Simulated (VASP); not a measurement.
Here is a VASP 6.6.1 calculation.

The input INCAR:

```
  ALGO = Normal
  EDIFF = 1E-6
  ENCUT = 840
  GGA = CA
  GGA_COMPAT = False
  ISIF = 2
  ISMEAR = -1
  LASPH = True
  LCHARG = False
  LREAL = False
  LWAVE = False
  NBANDS = 15
  NELM = 120
  PREC = Accurate
  SIGMA = 0.02
```

Contents of KPOINTS:

```
k-points
0
Gamma
  8 8 8
```

Contents of POSCAR:

```
MgO
1.0
   -0.0316275000      2.1085000000      2.1085000000
    2.1085000000     -0.0316275000      2.1085000000
    2.0768725000      2.0768725000      0.0000000000
Mg O
1 1
Direct
    0.0000000000      0.0000000000      0.0000000000
    0.5000000000      0.5000000000      0.5000000000
```

Potentials or basis: VASP PAW LDA potentials, release 64 (Mg_sv, O).

Run with:

```console
$ cat potpaw_LDA.64/Mg_sv/POTCAR potpaw_LDA.64/O/POTCAR > POTCAR
$ mpirun -np 1 vasp_std > vasp.out
```

(1) Estimate the pressure.

(2) Predict the band gap on the k mesh.

## Answers

(1) -6.0 GPa.

(2) 4.51 eV.

Caveat: the cell stands under tension.

The LDA single point behind this (2 atoms in its input) took 16 s on one MPI rank of Intel Xeon 6975P-C (Granite Rapids). The host was shared, so the time is rough.
